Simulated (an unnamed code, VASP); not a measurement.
## One calculation of Au, two programs

Contents of INCAR:

```
  PREC = Accurate
  ENCUT = 520
  EDIFF = 1E-7
  ISMEAR = 0
  SIGMA = 0.15
  LREAL = F
  LASPH = T
  NELM = 100
  ALGO = Fast
  ISIF = 2
  LWAVE = F
  LCHARG = F
  GGA = PE
  NBANDS = 12
```

Contents of KPOINTS:

```
Automatic mesh
0
Gamma
  22 22 22
```

The input POSCAR:

```
Au
1.0
    0.0000000000      2.2961117053      1.6233509757
    2.2961117053      0.0000000000      1.6233509757
    2.2961117053      2.2961117053      0.0000000000
Au
1
Direct
    0.0000000000      0.0000000000      0.0000000000
```

Input for the unnamed code:

```yaml
crystal:
  lattice:
    - [0.0, 2.2961117053, 1.6233509757]
    - [2.2961117053, 0.0, 1.6233509757]
    - [2.2961117053, 2.2961117053, 0.0]
  atoms:
    - { symbol: Au, position: [0.0, 0.0, 0.0] }
basis:
  ecutwfc: 420
kpoints:
  mp_grid: { grid: [22, 22, 22] }
hamiltonian:
  xc: pbe
scf:
  occupations: { method: gaussian, width: 0.15 }
output:
  forces: true
  stress: true
  eigenvalues: true
```

Alike in both runs: task single point; functional PBE; k mesh 22 × 22 × 22; occupations gaussian, width 0.15 eV; no spin polarisation.

```csv
,VASP,unnamed code
version,VASP 6.6.1,unnamed code
potentials or method,"VASP PAW PBE potentials, release 64 (Au)","scalar-relativistic, plane waves, PAW"
plane-wave cutoff (eV),520,420
valence electrons in the cell,11,19
```

```tsv
	VASP	unnamed code	unnamed code less VASP
gap on the k mesh at the Fermi level (eV)	none	none	-
pressure (GPa)	8.0	8.2	+0.22
```

A gap of «none» marks a metal or a gap that the smearing closes. VASP's potentials hold 11 valence electrons a cell and the unnamed code's 19, so a difference there can come from the potentials and not from the codes.

Neither program's run includes spin-orbit coupling.

Run times:

- unnamed code: 10 s of wall time on 1 thread of an Arm Neoverse V1, started by `dft run input.yaml --threads 1 --pin off --max-ram 2560MiB --backend cpu --events-out ev --progress --plain --runs-dir out`.

Each time is that of a single run on a shared host, so it is rough. A run may also have computed things that aren't shown. The unnamed code was a development build.
